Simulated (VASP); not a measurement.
# MgSi11N15 (a cell with a defect) in VASP: further runs

The runs below take MgSi11N15 (a cell with a defect) through single point, with PBE.

All numbers are computed with VASP 6.6.1; they aren't measurements. Logs are shortened: lines on timing, memory, paths and dates and some standing lists are left out, and cuts for length are marked.

**1. The cell of the first run**

The cell holds a defect, 27 atoms: a = 7.663 Å, b = 7.663 Å, c = 5.852 Å, α = 90.00°, β = 90.00°, γ = 120.00°.

**2. Single point, PBE, collinear spin**

INCAR

```
SYSTEM = MgSi11N15
PREC     = Accurate       ! precision mode
ENCUT    = 520            ! plane-wave cutoff, eV
EDIFF    = 1E-6           ! SCF threshold, eV
ISMEAR   = -1             ! smearing method
SIGMA    = 0.01           ! smearing width, eV
LREAL    = .FALSE.        ! projectors in reciprocal space
LASPH    = .TRUE.         ! aspherical terms in the spheres
NELM     = 200            ! most SCF steps
ALGO     = Normal         ! electronic algorithm
ISIF     = 2              ! what is computed and relaxed
LWAVE    = .FALSE.        ! write WAVECAR
LCHARG   = .FALSE.        ! write CHGCAR
ISPIN    = 2              ! spin polarisation
MAGMOM   = 0 0 0 0 0 0 0 0 0 0 0 0 0.05 0 0.01 0 0.02 0 0.06 0 0 0.51 0 0.01 0 0.07 0 ! initial moments
LORBIT   = 11             ! projections on sites
NUPDOWN  = 1.0            ! fixed moment
GGA      = PE             ! functional
NBANDS   = 84             ! bands
GGA_COMPAT= .FALSE.
```

KPOINTS

```
regular mesh
0
G
  1 1 1
  0 0 0
```

POSCAR

```
MgSi11N15
1.0
    7.6633883300      0.0000000000      0.0000000000
   -3.8316941700      6.6366889800      0.0000000000
    0.0000000000      0.0000000000      5.8522780000
Si N Mg
11 15 1
Direct
    0.2592575555      0.8461850505      0.3869679465
    0.3797546963      0.2263948189      0.1251415261
    0.8263243612      0.5864461950      0.1265478161
    0.1643085588      0.4067165130      0.3703568081
    0.5832496478      0.7504593051      0.3681482664
    0.7668508773      0.1695161553      0.1237393371
    0.2573192196      0.8432314693      0.8686390154
    0.8639838143      0.6574416871      0.6269150235
    0.1605427917      0.3991748006      0.8794320776
    0.5830641213      0.7532025405      0.8815261339
    0.7663595082      0.1447804776      0.6213228421
    0.3303662142      0.6659867614      0.3800627721
    0.6532366795      0.3225858567      0.1218800611
    0.9784413205      0.6906954678      0.3776004831
    0.3023371604      0.9662752043      0.1278720867
    0.6583716333      0.6805351303      0.1234175820
    0.3132682566      0.3045951085      0.3580638172
    0.0159382327      0.3615408236      0.1256893470
    0.7252785468      0.0183133488      0.3654259077
    0.3282697704      0.6605813551      0.8747438177
    0.9787118452      0.6904989843      0.8761068767
    0.3934118220      0.9979378301      0.6231026619
    0.6573238919      0.6848289883      0.6263863405
    0.2865308039      0.2723549356      0.8887334129
    0.0178791595      0.3297147127      0.6235670964
    0.7170088259      0.0203868225      0.8795067493
    0.4505657073      0.2909303127      0.6279734148
```

Potentials or basis: VASP PAW PBE potentials, release 64 (Si, N, Mg).

Command:

```
$ cat potpaw_PBE.64/Si/POTCAR potpaw_PBE.64/N/POTCAR potpaw_PBE.64/Mg/POTCAR > POTCAR
$ mpirun -np 1 vasp_gam > vasp.out
```

OUTCAR:

```text
SYSTEM = MgSi11N15
   PREC = Accurate
   ENCUT = 520
   EDIFF = 1E-6
   ISMEAR = -1
   LREAL = .FALSE.
   LASPH = .TRUE.
   NELM = 200
   ISIF = 2
   ISPIN = 2
   LORBIT = 11
   NUPDOWN = 1.0
   GGA = PE

 ion  position               nearest neighbor table
   1  0.259  0.846  0.387-  15 1.72  12 1.72  22 1.77  14 1.87   7 2.82   5 2.92   8 2.98   2 3.00
                             7 3.03   4 3.07  27 3.28
   2  0.380  0.226  0.125-  17 1.67  24 1.67  15 1.77  13 1.84  27 2.96   9 2.98  27 2.99   4 3.00
                             1 3.00   7 3.00   3 3.14
   3  0.826  0.586  0.127-  16 1.76  13 1.78  21 1.79  14 1.80   8 2.96   8 2.97   6 2.99   5 3.06
                            10 3.09   2 3.14
   4  0.164  0.407  0.370-  17 1.68  12 1.74  18 1.75  25 1.77   9 2.87   5 2.96   9 2.98   2 3.00
                             6 3.02  11 3.06   1 3.07  27 3.13
   5  0.583  0.750  0.368-  12 1.71  16 1.73  23 1.77  19 1.78  10 2.85   1 2.92   4 2.96   8 2.99
                            10 3.00  11 3.01   3 3.06   6 3.13
   6  0.767  0.170  0.124-  18 1.73  26 1.75  19 1.75  13 1.78  11 2.92  11 2.95   9 2.99   3 2.99
                             4 3.02  10 3.11   5 3.13
   7  0.257  0.843  0.869-  15 1.73  20 1.74  22 1.82  21 1.85   1 2.82  10 2.90   8 2.97   2 3.00
                             1 3.03   9 3.10  27 3.30
   8  0.864  0.657  0.627-  14 1.66  21 1.66  23 1.70   3 2.96   3 2.97   7 2.97   1 2.98   5 2.99
                            10 3.00  27 3.00
   9  0.161  0.399  0.879-  24 1.68  18 1.75  20 1.76  25 1.77   4 2.87   2 2.98   4 2.98   6 2.99
                            10 3.01  11 3.05   7 3.10  27 3.10
  10  0.583  0.753  0.882-  20 1.71  16 1.72  23 1.77  26 1.77   5 2.85   7 2.90   8 3.00   5 3.00
                             9 3.01  11 3.01   3 3.09   6 3.11
  11  0.766  0.145  0.621-  26 1.72  19 1.73  25 1.73   6 2.92   6 2.95   5 3.01  10 3.01   9 3.05
                             4 3.06  27 3.13
  12  0.330  0.666  0.380-   5 1.71   1 1.72   4 1.74
  13  0.653  0.323  0.122-   6 1.78   3 1.78   2 1.84
  14  0.978  0.691  0.378-   8 1.66   3 1.80   1 1.87
  15  0.302  0.966  0.128-   1 1.72   7 1.73   2 1.77
  16  0.658  0.681  0.123-  10 1.72   5 1.73   3 1.76
  17  0.313  0.305  0.358-   2 1.67   4 1.68  27 1.93
  18  0.016  0.362  0.126-   6 1.73   9 1.75   4 1.75
  19  0.725  0.018  0.365-  11 1.73   6 1.75   5 1.78
  20  0.328  0.661  0.875-  10 1.71   7 1.74   9 1.76
  21  0.979  0.690  0.876-   8 1.66   3 1.79   7 1.85
  22  0.393  0.998  0.623-   1 1.77   7 1.82  27 2.06
  23  0.657  0.685  0.626-   8 1.70  10 1.77   5 1.77  27 2.62
  24  0.287  0.272  0.889-   2 1.67   9 1.68  27 1.94
  25  0.018  0.330  0.624-  11 1.73   9 1.77   4 1.77
  26  0.717  0.020  0.880-  11 1.72   6 1.75  10 1.77
  27  0.451  0.291  0.628-  17 1.93  24 1.94  22 2.06  23 2.62   2 2.96   2 2.99   8 3.00   9 3.10
                             4 3.13  11 3.13   1 3.28   7 3.30

  LATTYP: Found a hexagonal cell.
 ALAT       =     7.6633883300
 C/A-ratio  =     0.7636671597

  Lattice vectors:

 A1 = (   7.6633883300,   0.0000000000,   0.0000000000)
 A2 = (  -3.8316941700,   6.6366889800,   0.0000000000)
 A3 = (   0.0000000000,   0.0000000000,   5.8522780000)
[... 219 lines left out ...]
 fundamental gap:      0.9502072314
 Fermi energy:         6.6836819591

 spin component 1

 k-point     1 :       0.0000    0.0000    0.0000
  band No.  band energies     occupation
      1     -11.9631      1.00000
      2     -10.7138      1.00000
      3     -10.4744      1.00000
      4      -9.8038      1.00000
      5      -9.6995      1.00000
      6      -9.6370      1.00000
[... 64 lines left out ...]
     71      11.4104      0.00000
     72      12.1828      0.00000
 Fermi energy:         6.2981157082

 spin component 2

 k-point     1 :       0.0000    0.0000    0.0000
  band No.  band energies     occupation
      1     -11.9344      1.00000
      2     -10.6749      1.00000
      3     -10.4451      1.00000
      4      -9.7890      1.00000
      5      -9.6610      1.00000
      6      -9.6171      1.00000
[... 64 lines left out ...]
     71      11.4643      0.00000
     72      12.2732      0.00000
 [bands above 72 left out]

------------------------ aborting loop because EDIFF is reached ----------------------------------------

  FORCE on cell =-STRESS in cart. coord.  units (eV):
  Direction    XX          YY          ZZ          XY          YZ          ZX
  --------------------------------------------------------------------------------------
  -------------------------------------------------------------------------------------
  Total       -1.8050813     -7.7050254     21.9635245     -6.4724738      0.2168014     -0.2385665
  in kB       -9.7165057    -41.4750969    118.2266458    -34.8404405      1.1670121     -1.2841707
  external PRESSURE =      22.3450144 kB  Pullay stress =       0.0000000 kB

 VOLUME and BASIS-vectors are now :
 -----------------------------------------------------------------------------
  energy-cutoff  :      520.00
  volume of cell :      297.64
      direct lattice vectors                 reciprocal lattice vectors
     7.663388330  0.000000000  0.000000000     0.130490582  0.075338772  0.000000000
    -3.831694170  6.636688980  0.000000000     0.000000000  0.150677545  0.000000000
     0.000000000  0.000000000  5.852278000     0.000000000  0.000000000  0.170873632

 POSITION                                       TOTAL-FORCE (eV/Angst)
 -----------------------------------------------------------------------------------
     -1.25553      5.61587      2.26464         0.255061      0.144131     -0.275901
      2.04273      1.50251      0.73236         0.036230      0.121699     -0.018331
      4.08536      3.89206      0.74059         0.213831      0.330900     -0.057538
     -0.29925      2.69925      2.16743         0.086213      0.003990     -0.007116
      1.59414      4.98057      2.15451         0.011071      0.044873      0.022286
      5.22714      1.12503      0.72416        -0.027830      0.077782      0.010561
[... 19 lines left out ...]
      5.41660      0.13530      5.14712        -0.132249      0.094689     -0.015829
      2.33810      1.93081      3.67508         0.190840     -0.472171     -0.007975
 -----------------------------------------------------------------------------------
    total drift:                                0.000216     -0.000465      0.000353

  FREE ENERGIE OF THE ION-ELECTRON SYSTEM (eV)
  ---------------------------------------------------
  free  energy   TOTEN  =      -206.2297729570 eV

  energy  without entropy=     -206.2297729570  energy(sigma->0) =     -206.22977296

 total charge

# of ion       s       p       d       tot
------------------------------------------
    1        0.668   0.944   0.000   1.612
    2        0.677   0.980   0.000   1.657
    3        0.652   0.889   0.000   1.540
    4        0.666   0.979   0.000   1.645
    5        0.667   0.960   0.000   1.627
    6        0.666   0.949   0.000   1.615
[... 19 lines left out ...]
   26        1.212   2.722   0.000   3.934
   27        0.177   0.201   0.080   0.458
--------------------------------------------------
tot         25.780  51.324   0.080  77.184

 magnetization (x)

# of ion       s       p       d       tot
------------------------------------------
    1        0.005   0.004   0.000   0.008
    2        0.001  -0.000   0.000   0.001
    3        0.000  -0.001   0.000  -0.000
    4        0.001   0.000   0.000   0.001
    5        0.002   0.001   0.000   0.002
    6       -0.000  -0.001   0.000  -0.001
[... 19 lines left out ...]
   26        0.005   0.014   0.000   0.019
   27        0.004   0.013   0.003   0.021
--------------------------------------------------
tot          0.118   0.281   0.003   0.402
```

It took 3.4 min on 1 thread of Intel Xeon 8481C, shared host; peak memory 0.53 GiB.

What came out:

- Free energy: -206.2298 eV
- Pressure: 2.2 GPa
- Largest force: 2.523 eV/Å
- Net moment: 1.00 μB per cell
- Site moments: Si +0.01, +0.00, -0.00, +0.03, +0.08 (each value once); N +0.00, +0.02, +0.01, +0.03, +0.07 (each value once); Mg +0.02 μB
- Valence electrons inside the program's atomic spheres: Si 1.61, 1.66, 1.54, 1.65, 1.63, 1.58, 1.71, 1.64 (each value once); N 3.98, 3.85, 3.90, 3.95, 3.96, 3.93, 3.97, 3.91, 3.79, 3.94, 3.92 (each value once); Mg 0.46

Forces in eV/Å, atoms in the order of the input:
```
Si   0.255  0.144 -0.276
Si   0.036  0.122 -0.018
Si   0.214  0.331 -0.058
Si   0.086  0.004 -0.007
Si   0.011  0.045  0.022
Si  -0.028  0.078  0.011
Si   0.403  0.428 -0.121
Si  -0.068 -0.664 -0.019
Si   0.046  0.101  0.001
Si   0.054  0.055 -0.025
Si  -0.119  0.187  0.078
N    0.027 -0.077 -0.156
N    0.056  0.206  0.021
N    0.123  0.291  0.051
N    0.054  0.129 -0.091
N    0.141  0.250  0.008
N    0.102  0.003  0.013
N    0.084 -0.022  0.009
N   -0.408  0.111  0.137
N    0.057  0.031  0.033
N    0.206  0.336 -0.141
N   -1.522 -1.936  0.548
N   -0.028  0.027 -0.014
N    0.071  0.147  0.018
N    0.087  0.053 -0.002
N   -0.132  0.095 -0.016
Mg   0.191 -0.472 -0.008
```

Caveat: the k points lie up to 1.07 Å⁻¹ apart, too coarse for converged energies, forces and pressures; the total moment is fixed, so each spin has its own Fermi level and the state may be an excited one.

**3. Single point, PBE, collinear spin**

INCAR

```
ALGO     = Normal         # electronic algorithm
EDIFF    = 1E-6           # SCF threshold, eV
ENCUT    = 520            # plane-wave cutoff, eV
GGA      = PE             # functional
GGA_COMPAT= False        
ISIF     = 2              # what is computed and relaxed
ISMEAR   = -1             # smearing method
ISPIN    = 2              # spin polarisation
LASPH    = True           # aspherical terms in the spheres
LCHARG   = False          # write CHGCAR
LORBIT   = 11             # projections on sites
LREAL    = False          # projectors in reciprocal space
LWAVE    = False          # write WAVECAR
MAGMOM   = 0 0 0 0 0 0 0 0 0 0 0 0.01 0 0.05 0.07 0.05 0.11 0.07 0.04 0.01 0.05 0.12 0.01 0.11 0.01 0.04 0 # initial moments
NBANDS   = 84             # bands
NELM     = 200            # most SCF steps
NUPDOWN  = 1.0            # fixed moment
PREC     = Accurate       # precision mode
SIGMA    = 0.01           # smearing width, eV
```

KPOINTS

```
k-points
0
Gamma
  1 1 1
```

POSCAR

```
MgSi11N15
1.0
    7.6633883300      0.0000000000      0.0000000000
   -3.8316941700      6.6366889800      0.0000000000
    0.0000000000      0.0000000000      5.8522780000
Si N Mg
11 15 1
Direct
    0.2259787223      0.8195761539      0.3770199576
    0.3926951833      0.2268442952      0.1251407099
    0.8182397289      0.5914982267      0.1251448494
    0.1797623935      0.4069409537      0.3715262398
    0.5927661156      0.7697719827      0.3764513217
    0.7695891816      0.1790655711      0.1251463654
    0.2259785432      0.8195704128      0.8732661615
    0.8236136505      0.5857562372      0.6251428201
    0.1797684843      0.4069419379      0.8787520949
    0.5927722550      0.7697719039      0.8738337148
    0.7813144690      0.1855675971      0.6251440935
    0.3351478856      0.6675511024      0.3700902241
    0.6578769166      0.3293321055      0.1251510625
    0.9600813212      0.6596039112      0.3746788715
    0.2871974771      0.9609280577      0.1251425854
    0.6801215539      0.7175697488      0.1251454179
    0.3300534851      0.3054523667      0.3621974872
    0.0277105939      0.3370904429      0.1251373728
    0.7034312734      0.0389752416      0.3798385564
    0.3351542381      0.6675530363      0.8801899833
    0.9600800895      0.6596015108      0.8756084907
    0.2881694409      0.9426770150      0.6251442204
    0.6709478287      0.6993602946      0.6251417587
    0.3300656531      0.3054605551      0.8880844811
    0.0395664181      0.3346348269      0.6251404534
    0.7034357468      0.0389757157      0.8704504303
    0.4406671213      0.2431391107      0.6251373146
```

Potentials or basis: VASP PAW PBE potentials, release 64 (Si, N, Mg).

Command:

```
$ cat potpaw_PBE.64/Si/POTCAR potpaw_PBE.64/N/POTCAR potpaw_PBE.64/Mg/POTCAR > POTCAR
$ mpirun -np 1 vasp_gam > vasp.out
```

Wall time 4.4 min (1 thread of Intel Xeon 8481C, shared host); peak memory 0.53 GiB.

Results (log left out):

```
Free energy                                           : -207.5375 eV
Pressure                                              : 3.5 GPa
Largest force                                         : 0.035 eV/Å
Net moment                                            : 1.00 μB per cell
Site moments                                          : Si -0.00, +0.00, +0.01 (each value once); N +0.01, -0.00, +0.05, +0.07, +0.04, +0.10, +0.06, +0.12 (each value once); Mg -0.00 μB
Valence electrons inside the program's atomic spheres : Si 1.65, 1.68, 1.62, 1.61, 1.60 (each value once); N 3.97, 3.92, 3.94, 3.91, 3.93, 3.95 (each value once); Mg 0.48
```

Forces in eV/Å, atoms in the order of the input:
```
Si  -0.009 -0.010 -0.032
Si   0.016 -0.011  0.000
Si   0.005  0.018  0.000
Si  -0.012 -0.001  0.012
Si   0.010  0.012 -0.006
Si   0.008 -0.013 -0.001
Si  -0.009 -0.009  0.032
Si  -0.013 -0.013  0.000
Si  -0.012 -0.001 -0.012
Si   0.010  0.012  0.006
Si  -0.019 -0.013  0.000
N   -0.021 -0.008  0.000
N   -0.014 -0.009  0.000
N    0.015  0.021 -0.010
N    0.000  0.004  0.000
N    0.002 -0.010  0.000
N   -0.002  0.006 -0.025
N    0.017 -0.002  0.000
N   -0.003 -0.005 -0.007
N   -0.021 -0.008  0.000
N    0.014  0.021  0.010
N    0.005  0.008  0.000
N   -0.001 -0.001  0.000
N   -0.002  0.006  0.025
N    0.026  0.018  0.000
N   -0.003 -0.005  0.007
Mg   0.014 -0.005  0.000
```

Stress tensor (GPa, compression positive):
```
-0.25  0.24  0.00
 0.24 -3.26  0.00
 0.00  0.00 14.05
```

Caveat: the k points lie up to 1.07 Å⁻¹ apart, too coarse for converged energies, forces and pressures; the total moment is fixed, so each spin has its own Fermi level and the state may be an excited one.
